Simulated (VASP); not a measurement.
Input of a VASP 6.6.1 run:

The input POSCAR:

```
Ga4As3P
1.0
    5.6115157574      0.0000000000      0.0000000000
    0.0000000000      5.6115157574      0.0000000000
    0.0000000000      0.0000000000      5.6115157574
P Ga As
1 4 3
Direct
    0.0000000000      0.0000000000      0.0000000000
    0.7543427964      0.7543427964      0.7543427964
    0.2456572036      0.2456572036      0.7543427964
    0.2456572036      0.7543427964      0.2456572036
    0.7543427964      0.2456572036      0.2456572036
    0.5000000000      0.5000000000      0.0000000000
    0.5000000000      0.0000000000      0.5000000000
    0.0000000000      0.5000000000      0.5000000000
```

File INCAR.step1:

```
ALGO = Normal
EDIFF = 1E-4
ENCUT = 520
GGA = PE
ISMEAR = -1
LASPH = T
LCHARG = F
LREAL = F
LWAVE = T
NBANDS = 46
NELM = 100
PREC = Accurate
SIGMA = 0.02
```

INCAR.step2

```
ALGO = Normal
EDIFF = 1E-6
ENCUT = 520
ISIF = 2
ISMEAR = -1
ISTART = 1
LASPH = T
LCHARG = F
LMIXTAU = T
LREAL = F
LWAVE = F
METAGGA = R2SCAN
NBANDS = 46
NELM = 100
PREC = Accurate
SIGMA = 0.02
```

KPOINTS

```
k-points
0
Gamma
  4 4 4
```

Potentials or basis: VASP PAW PBE potentials, release 64 (P, Ga_d, As).

Run with:

```console
$ cat potpaw_PBE.64/P/POTCAR potpaw_PBE.64/Ga_d/POTCAR potpaw_PBE.64/As/POTCAR > POTCAR
$ cp INCAR.step1 INCAR
$ mpirun -np 1 vasp_std > vasp.out
$ cp INCAR.step2 INCAR
$ mpirun -np 1 vasp_std > vasp.out
```

(1) What does it give for the band gap on the k mesh?

(2) What does it give for the pressure?

## Answers

(1) 1.26 eV.

(2) 0.1 GPa.

Caveat: the PAW data sets were made with another functional, which shifts forces and pressure a little.

Time and hardware: the r2SCAN single point behind this (8 atoms in its input) took 2.4 min of wall time on one MPI rank of Intel Xeon 6975P-C (Granite Rapids). The host was shared with other jobs.
